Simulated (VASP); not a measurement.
# MgCdF4 (P6/mmm) in VASP: notebook, part 2 of 2

VASP 6.6.1. Earlier steps stand in the parts before.

## 5. Relaxation of cell and atoms, PBE

This run uses another cell than the first one, of 12.73 Å³/atom.

The input, INCAR:

```
ALGO = Fast
EDIFF = 1E-7
EDIFFG = -0.04
ENCUT = 600
GGA = PE
IBRION = 2
ISIF = 3
ISMEAR = 0
LASPH = True
LCHARG = False
LREAL = False
LWAVE = False
NELM = 100
NSW = 90
PREC = Accurate
SIGMA = 0.1
```

The input, KPOINTS:

```
k-points
0
Gamma
  6 6 4
```

The input, POSCAR:

```
MgCdF4
1.0
    3.4551805700      0.0000000000      0.0000000000
   -1.7275902800      2.9922741500      0.0000000000
    0.0000000000      0.0000000000      7.3864607300
Mg Cd F
1 1 4
Direct
    0.0000000000      0.0000000000      0.5000000000
    0.0000000000      0.0000000000      0.0000000000
    0.3333333300      0.6666666700      0.7407687300
    0.3333333300      0.6666666700      0.2592312700
    0.6666666700      0.3333333300      0.7407687300
    0.6666666700      0.3333333300      0.2592312700
```

Started as:

```
cat potpaw_PBE.64/Mg/POTCAR potpaw_PBE.64/Cd/POTCAR potpaw_PBE.64/F/POTCAR > POTCAR
mpirun -np 1 vasp_std > vasp.out
```

Wall time 8 min (1 thread of Oxide Virtual Turin-like, shared host); peak memory 0.21 GiB.

Results (log left out):

| Item | Value |
| --- | --- |
| Free energy | -20.1877 eV |
| Relaxed volume | 11.65 Å³/atom |
| Relaxed cell | a = 3.798 Å, b = 3.798 Å, c = 5.597 Å, α = 90.00°, β = 90.00°, γ = 120.00° |
| Space group after relaxing (to 0.1 Å) | P6/mmm (No. 191) |
| Energy gained by relaxing | 802.2 meV/atom |
| Ionic steps | 10 |
| Pressure after relaxing | -0.2 GPa |
| Largest force after relaxing | 0.010 eV/Å |
| Band gap on the k mesh | 0.03 eV (least direct gap 0.87 eV) |

Forces in eV/Å, atoms in the order of the input:
```
Mg   0.000  0.000  0.000
Cd   0.000  0.000  0.000
F    0.000  0.000  0.010
F    0.000  0.000 -0.010
F    0.000  0.000  0.010
F    0.000  0.000 -0.010
```

Stress tensor (GPa, compression positive):
```
-0.10  0.00  0.00
 0.00 -0.10  0.00
 0.00  0.00 -0.45
```

The path:
| step | energy change (eV) | largest force (eV/Å) | pressure (GPa) | volume (Å³) |
| --- | --- | --- | --- | --- |
| 1 | 0.0000 | 0.8200 | 9.49 | 76.37 |
| 2 | -4.1220 | 0.0415 | -9.01 | 82.92 |
| 3 | -4.2065 | 0.0967 | -10.14 | 83.38 |
| 4 | -4.7456 | 0.1781 | -4.55 | 73.69 |
| 5 | -4.7832 | 0.2092 | -2.12 | 71.06 |
| 6 | -4.7834 | 0.2133 | -1.80 | 70.75 |
| 7 | -4.8083 | 0.0899 | 0.82 | 69.20 |
| 8 | -4.8095 | 0.1117 | 0.33 | 69.47 |
| 9 | -4.8120 | 0.0713 | 0.11 | 69.65 |
| 10 | -4.8135 | 0.0101 | -0.22 | 69.92 |

Final structure:
```
Mg Cd F
1.0
     3.79799    0.00000    0.00000
    -1.89900    3.28916    0.00000
     0.00000    0.00000    5.59707
Mg Cd F
1 1 4
Direct
  0.00000 0.00000 0.50000
  0.00000 0.00000 0.00000
  0.33333 0.66667 0.73947
  0.33333 0.66667 0.26053
  0.66667 0.33333 0.73947
  0.66667 0.33333 0.26053
```

Levels at points of the mesh, in eV from the valence-band top:
| k point | band 18 | band 19 | band 20 | band 21 | band 22 | band 23 | band 24 | band 25 |
| --- | --- | --- | --- | --- | --- | --- | --- | --- |
| (0.00, 0.00, 0.00) | -1.46 | -0.90 | -0.84 | -0.84 | 0.03 | 4.82 | 7.11 | 11.04 |
| (0.50, 0.00, 0.00) | -1.35 | -1.14 | -0.37 | -0.29 | 3.04 | 6.35 | 6.53 | 6.73 |
| (0.00, 0.00, 0.50) | -1.27 | -1.27 | -1.03 | -1.03 | 1.63 | 2.65 | 10.18 | 10.90 |
| (0.50, 0.00, 0.50) | -1.33 | -1.26 | -0.40 | -0.26 | 3.19 | 4.76 | 7.75 | 9.16 |

Caveat: the smearing spreads over this small gap; semilocal functionals underestimate gaps, and a narrow one can read as zero; a cell axis changed by over 15 % at a fixed basis, so the end point is rough. A k mesh can miss the band edges.

## 6. Relaxation of cell and atoms, PBE

The input, INCAR:

```
  ALGO = Fast
  EDIFF = 1E-7
  EDIFFG = -0.01
  ENCUT = 600
  GGA = PE
  IBRION = 2
  ISIF = 3
  ISMEAR = 0
  LASPH = T
  LCHARG = F
  LREAL = F
  LWAVE = F
  NELM = 60
  NSW = 100
  PREC = Accurate
  SIGMA = 0.1
```

The input, KPOINTS:

```
k-points
0
Gamma
  12 12 8
```

The input, POSCAR:

```
MgCdF4
1.0
    3.8001343463      0.0000000000      0.0000000000
   -1.9000671731      3.2910128817      0.0000000000
    0.0000000000      0.0000000000      5.5826413418
Mg Cd F
1 1 4
Direct
    0.0000000000      0.0000000000      0.5000000000
    0.0000000000      0.0000000000      0.0000000000
    0.3333333333      0.6666666667      0.7405884209
    0.3333333333      0.6666666667      0.2594115791
    0.6666666667      0.3333333333      0.7405884209
    0.6666666667      0.3333333333      0.2594115791
```

Potentials or basis: VASP PAW PBE potentials, release 64 (Mg, Cd, F).

Started as:

```
cat potpaw_PBE.64/Mg/POTCAR potpaw_PBE.64/Cd/POTCAR potpaw_PBE.64/F/POTCAR > POTCAR
mpirun -np 1 vasp_std > vasp.out
```

OUTCAR:

```text
EDIFF = 1E-7
   EDIFFG = -0.01
   ENCUT = 600
   GGA = PE
   IBRION = 2
   ISIF = 3
   ISMEAR = 0
   LASPH = T
   LREAL = F
   NELM = 60
   NSW = 100
   PREC = Accurate

 ion  position               nearest neighbor table
   1  0.000  0.000  0.500-   3 2.57   4 2.57   5 2.57   6 2.57   3 2.57   4 2.57   5 2.57   6 2.57
                             5 2.57   6 2.57   3 2.57   4 2.57   2 2.79   2 2.79
   2  0.000  0.000  0.000-   3 2.63   4 2.63   5 2.63   6 2.63   3 2.63   4 2.63   5 2.63   6 2.63
                             5 2.63   6 2.63   3 2.63   4 2.63   1 2.79   1 2.79
   3  0.333  0.667  0.741-   1 2.57   1 2.57   1 2.57   2 2.63   2 2.63   2 2.63
   4  0.333  0.667  0.259-   1 2.57   1 2.57   1 2.57   2 2.63   2 2.63   2 2.63
   5  0.667  0.333  0.741-   1 2.57   1 2.57   1 2.57   2 2.63   2 2.63   2 2.63
   6  0.667  0.333  0.259-   1 2.57   1 2.57   1 2.57   2 2.63   2 2.63   2 2.63

  LATTYP: Found a hexagonal cell.
 ALAT       =     3.8001343463
 C/A-ratio  =     1.4690642049

  Lattice vectors:

 A1 = (   3.8001343463,   0.0000000000,   0.0000000000)
 A2 = (  -1.9000671731,   3.2910128817,   0.0000000000)
 A3 = (   0.0000000000,   0.0000000000,   5.5826413418)

Analysis of symmetry for initial positions (statically):
=====================================================================
[... 189 lines left out ...]
  -------------------------------------------------------------------------------------
  Total       -0.0854751     -0.0854751     -0.1127140     -0.0000000      0.0000000      0.0000000
  in kB       -1.9614705     -1.9614705     -2.5865450     -0.0000000      0.0000000      0.0000000
  external PRESSURE =      -2.1698287 kB  Pullay stress =       0.0000000 kB
[... 147 lines left out ...]
--------------------------------------- Ionic step        5  -------------------------------------------

 number of electron      42.0000019 magnetization

 Free energy of the ion-electron system (eV)
  ---------------------------------------------------
  ext. energy  EPLUGINS =         0.00000000
  ---------------------------------------------------
  free energy    TOTEN  =       -20.17881662 eV

  energy without entropy =      -20.17847341  energy(sigma->0) =      -20.17864502

 E-fermi :   1.2952     XC(G=0): -10.5997

 val. band max:        1.2153288665   @ k =   0.0000   0.0000   0.0000
 cond. band min:       1.4314765454   @ k =   0.0000   0.0000   0.1250
 fundamental gap:      0.2161476789
 Fermi energy:         1.2951834182

 k-point     1 :       0.0000    0.0000    0.0000
  band No.  band energies     occupation
      1     -20.9230      2.00000
      2     -20.5431      2.00000
      3     -18.8335      2.00000
      4     -18.6295      2.00000
      5      -6.5707      2.00000
      6      -6.1681      2.00000
[... 661 lines left out ...]
     24       8.3763      0.00000
     25       9.0177      0.00000

 [... further k-points ...]

------------------------ aborting loop because EDIFF is reached ----------------------------------------

  FORCE on cell =-STRESS in cart. coord.  units (eV):
  Direction    XX          YY          ZZ          XY          YZ          ZX
  --------------------------------------------------------------------------------------
  -------------------------------------------------------------------------------------
  Total        0.0032187      0.0032187      0.0271299      0.0000000      0.0000000      0.0000000
  in kB        0.0740956      0.0740956      0.6245330      0.0000000      0.0000000      0.0000000
  external PRESSURE =       0.2575747 kB  Pullay stress =       0.0000000 kB
[... 21 lines left out ...]
  FREE ENERGIE OF THE ION-ELECTRON SYSTEM (eV)
  ---------------------------------------------------
  free  energy   TOTEN  =       -20.1788166220 eV

  energy  without entropy=      -20.1784734102  energy(sigma->0) =      -20.17864502

 reached required accuracy - stopping structural energy minimisation
```

OSZICAR:

```text
N       E                     dE             d eps       ncg     rms          rms(c)
DAV:   1     0.371242458847E+03    0.37124E+03   -0.26329E+04  4790   0.186E+03
DAV:   2    -0.394889906558E+01   -0.37519E+03   -0.36464E+03  5774   0.427E+02
DAV:   3    -0.250847743667E+02   -0.21136E+02   -0.21095E+02  5078   0.111E+02
[... 46 lines left out ...]
RMM:   3    -0.201788198943E+02    0.66767E-05   -0.39138E-05  4750   0.538E-02    0.131E-02
RMM:   4    -0.201788170065E+02    0.28878E-05   -0.69197E-06  4750   0.203E-02    0.598E-03
RMM:   5    -0.201788167610E+02    0.24552E-06   -0.77539E-07  4205   0.731E-03    0.241E-03
RMM:   6    -0.201788166430E+02    0.11800E-06   -0.28572E-07  3070   0.364E-03    0.106E-03
RMM:   7    -0.201788166220E+02    0.21006E-07   -0.37778E-08  2624   0.139E-03
   5 F= -.20178817E+02 E0= -.20178645E+02  d E =-.474817E-04
```

CONTCAR:

```text
MgCdF4
   1.00000000000000
     3.7969749556426247   -0.0000000000000481    0.0000000000000000
    -1.8984874777713958    3.2882767691302321   -0.0000000000000000
     0.0000000000000000   -0.0000000000000000    5.5743931130298003
  Mg              Cd              F
     1     1     4
Direct
     0.0000000000000000    0.0000000000000000    0.5000000000000000
     0.0000000000000000    0.0000000000000000    0.0000000000000000
     0.3333333332999970    0.6666666667000030    0.7400916018852021
     0.3333333332999970    0.6666666667000030    0.2599083981147979
     0.6666666667000030    0.3333333332999970    0.7400916018852021
     0.6666666667000030    0.3333333332999970    0.2599083981147979

  0.00000000E+00  0.00000000E+00  0.00000000E+00
  0.00000000E+00  0.00000000E+00  0.00000000E+00
  0.00000000E+00  0.00000000E+00  0.00000000E+00
  0.00000000E+00  0.00000000E+00  0.00000000E+00
  0.00000000E+00  0.00000000E+00  0.00000000E+00
  0.00000000E+00  0.00000000E+00  0.00000000E+00
```

Wall time 8.2 min (1 thread of Oxide Virtual Turin-like, shared host); peak memory 0.31 GiB.

What came out:

```yaml
Free_energy: -20.1788 eV
Relaxed_volume: 11.60 Å³/atom
Relaxed_cell: a = 3.797 Å, b = 3.797 Å, c = 5.574 Å, α = 90.00°, β = 90.00°, γ = 120.00°
Space_group_after_relaxing_to_0.1_Å: P6/mmm (No. 191)
Energy_gained_by_relaxing: 0.1 meV/atom
Ionic_steps: 5
Pressure_after_relaxing: 0.0 GPa
Largest_force_after_relaxing: 0.007 eV/Å
Band_gap_on_the_k_mesh: 0.04 eV (least direct gap 0.88 eV)
```

Forces in eV/Å, atoms in the order of the input:
```
Mg   0.000  0.000  0.000
Cd   0.000  0.000  0.000
F    0.000  0.000 -0.007
F    0.000  0.000  0.007
F    0.000  0.000 -0.007
F    0.000  0.000  0.007
```

Step by step:
| step | energy change (eV) | largest force (eV/Å) | pressure (GPa) | volume (Å³) |
| --- | --- | --- | --- | --- |
| 1 | 0.0000 | 0.0245 | -0.22 | 69.82 |
| 2 | -0.0002 | 0.0175 | -0.03 | 69.66 |
| 3 | -0.0003 | 0.0150 | 0.04 | 69.60 |
| 4 | -0.0003 | 0.0138 | 0.07 | 69.58 |
| 5 | -0.0003 | 0.0065 | 0.03 | 69.60 |

Final structure:
```xyz
6
Lattice="3.7970 0.0000 0.0000 -1.8985 3.2883 0.0000 0.0000 0.0000 5.5744" Properties=species:S:1:pos:R:3 pbc="T T T"
Mg    0.0000    0.0000    2.7872
Cd    0.0000    0.0000    0.0000
F     0.0000    2.1922    4.1256
F     0.0000    2.1922    1.4488
F     1.8985    1.0961    4.1256
F     1.8985    1.0961    1.4488
```

Caveat: the smearing spreads over this small gap; semilocal functionals underestimate gaps, and a narrow one can read as zero. A k mesh can miss the band edges.

## 7. The runs side by side

```tsv
task	cell	k mesh	cutoff (eV)	gap on the mesh (eV)	pressure (GPa)	relaxed volume (Å³/atom)	largest force (eV/Å)
single point	a = 3.800, b = 3.800, c = 5.583 Å, angles 90.0, 90.0, 120.0°, 6 atoms, atomic positions A	6 × 6 × 4	520	0.05	-0.1	-	0.03
single point	a = 3.455, b = 3.455, c = 7.386 Å, angles 90.0, 90.0, 120.0°, 6 atoms, atomic positions B	6 × 6 × 4	520	none	9.6	-	0.82
single point	a = 3.802, b = 3.802, c = 5.585 Å, angles 90.0, 90.0, 120.0°, 6 atoms, atomic positions A	12 × 12 × 8	520	0.04	-0.2	-	0.03
relaxation of cell and atoms	relaxed from a = 3.455, b = 3.455, c = 7.386 Å, angles 90.0, 90.0, 120.0°, 6 atoms, atomic positions B	6 × 6 × 4	600	0.03	-0.2	11.65	0.01
relaxation of cell and atoms	relaxed from a = 3.800, b = 3.800, c = 5.583 Å, angles 90.0, 90.0, 120.0°, 6 atoms, atomic positions A	12 × 12 × 8	600	0.04	0.0	11.60	0.01
```

Alike in all rows: level PBE; potentials or basis VASP PAW PBE potentials, release 64 (Mg, Cd, F); no spin polarisation; smearing gaussian 0.1 eV.

Caveats: the smearing spreads over this small gap (at least some runs); semilocal functionals underestimate gaps, and a narrow one can read as zero (at least some runs); the stress differs along the axes, from -38 to 33 GPa (at least some runs); a cell axis changed by over 15 % at a fixed basis, so the end point is rough (at least some runs).

Total energies depend on the potentials used, so only differences within one code and one set of settings carry meaning.

The gap in the log of VASP goes by the Fermi energy; the results here count the filled bands.